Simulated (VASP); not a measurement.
A run of VASP 6.6.1 is set up as follows.

Contents of POSCAR:

```
AgCl
1.0
    0.0000000000      3.0271849910      3.0271849910
    3.0271849910      0.0000000000      3.0271849910
    3.0271849910      3.0271849910      0.0000000000
Ag Cl
1 1
Direct
    0.0000000000      0.0000000000      0.0000000000
    0.2500000000      0.2500000000      0.2500000000
```

Contents of INCAR.step1:

```
ALGO = Normal
EDIFF = 1E-5
ENCUT = 520
GGA = PE
ISIF = 2
ISMEAR = -1
LASPH = True
LCHARG = False
LREAL = False
LWAVE = True
NBANDS = 16
NELM = 100
PREC = Accurate
SIGMA = 0.02
```

INCAR.step2

```
ALGO = Normal
EDIFF = 1E-6
ENCUT = 520
GGA = PE
HFSCREEN = 0.2079
ISIF = 2
ISMEAR = -1
ISTART = 1
LASPH = True
LCHARG = False
LHFCALC = True
LREAL = False
LWAVE = False
NBANDS = 16
NELM = 100
PREC = Accurate
PRECFOCK = Normal
SIGMA = 0.02
```

KPOINTS

```
k-points
0
Gamma
  4 4 4
```

Potentials or basis: VASP PAW PBE potentials, release 64 (Ag, Cl).

Command:

```bash
$ cat potpaw_PBE.64/Ag/POTCAR potpaw_PBE.64/Cl/POTCAR > POTCAR
$ cp INCAR.step1 INCAR
$ mpirun -np 1 vasp_std > vasp.out
$ cp INCAR.step2 INCAR
$ mpirun -np 1 vasp_std > vasp.out
```

Q: Estimate the pressure.

A: -0.1 GPa.

Q: Estimate the band gap on the k mesh.

A: 2.75 eV.

Caveat: the k points lie up to 0.45 Å⁻¹ apart; the structure was generated, so it needn't be the stable form of AgCl; the PAW data sets were made with another functional, which shifts forces and pressure a little.

The HSE06 single point behind this (2 atoms in its input) took 8 min of wall time on one MPI rank of Intel Xeon 8259CL. The host was shared, so the time is rough.
